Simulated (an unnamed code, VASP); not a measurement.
Zn: VASP beside the unnamed code

INCAR

```
SYSTEM = Zn
PREC = Accurate
ENCUT = 520
EDIFF = 1E-6
ISMEAR = -1
SIGMA = 0.03
LREAL = .FALSE.
LASPH = .TRUE.
NELM = 80
ALGO = Normal
ISIF = 2
LWAVE = .FALSE.
LCHARG = .TRUE.
GGA = PE
LELF = .TRUE.
LVHAR = .TRUE.
NBANDS = 19
```

KPOINTS

```
regular mesh
0
G
  18 18 8
  0 0 0
```

Contents of POSCAR:

```
Zn
1.0
    2.6287828538      0.0000000000      0.0000000000
   -1.3143914269      2.2765927324      0.0000000000
    0.0000000000      0.0000000000      4.8798445072
Zn
2
Direct
    0.3333333333      0.6666666667      0.2500000000
    0.6666666667      0.3333333333      0.7500000000
```

Input for the unnamed code:

```yaml
crystal:
  lattice:
    - [2.6287828538, 0.0, 0.0]
    - [-1.3143914269, 2.2765927324, 0.0]
    - [0.0, 0.0, 4.8798445072]
  atoms:
    - { symbol: Zn, position: [0.3333333333, 0.6666666667, 0.25] }
    - { symbol: Zn, position: [0.6666666667, 0.3333333333, 0.75] }
kpoints:
  mp_grid: { grid: [18, 18, 8] }
  band_path:
    path:
      - [0.0, 0.0, 0.0]
      - [0.5, 0.0, 0.0]
      - [0.3333333333, 0.3333333333, 0.0]
      - [0.0, 0.0, 0.0]
      - [0.0, 0.0, 0.5]
      - [0.5, 0.0, 0.5]
      - [0.3333333333, 0.3333333333, 0.5]
      - [0.0, 0.0, 0.5]
      - [0.5, 0.0, 0.5]
    npoints: 5
scf:
  occupations: { method: fermi_dirac, width: 0.03 }
hamiltonian:
  xc: pbe
  pseudopotentials: { kind: all_electron, lapw: { basis_error: 0.00025 } }
output:
  forces: true
  stress: true
  eigenvalues: true
```

Change from the starting cell: volume scaled by 0.96.

Alike in both runs: task single point; functional PBE; k mesh 18 × 18 × 8; occupations fermi-dirac, width 0.03 eV; no spin polarisation.

|  | VASP | unnamed code |
| --- | --- | --- |
| version | VASP 6.6.1 | unnamed code |
| potentials or method | VASP PAW PBE potentials, release 64 (Zn), cutoff 520 eV | all-electron LAPW, scalar-relativistic |

|  | VASP | unnamed code | unnamed code less VASP |
| --- | --- | --- | --- |
| pressure (GPa) | 3.3 | 2.9 | -0.38 |
| traceless stress, the component that is largest in VASP (GPa) | -0.01 | 0.13 | +0.145 |

The unnamed code ran all-electron here, and VASP with PAW potentials.

Cost of the runs:

|  | VASP | unnamed code |
| --- | --- | --- |
| wall time | not given | 51 s |
| run on | 1 core | 1 thread |
| processor | Intel Xeon Platinum 8259CL (Skylake/Cascade Lake) | Arm Neoverse V1 |
| launch command | `mpirun -np 1 vasp_std > vasp.out` | `dft run input.yaml --threads 1 --pin off --max-ram 3072MiB --backend cpu --events-out ev --progress --plain --runs-dir out` |

Each time is that of a single run on a shared host, so it is rough. A time includes anything else that the run computed. The unnamed code was a development build.
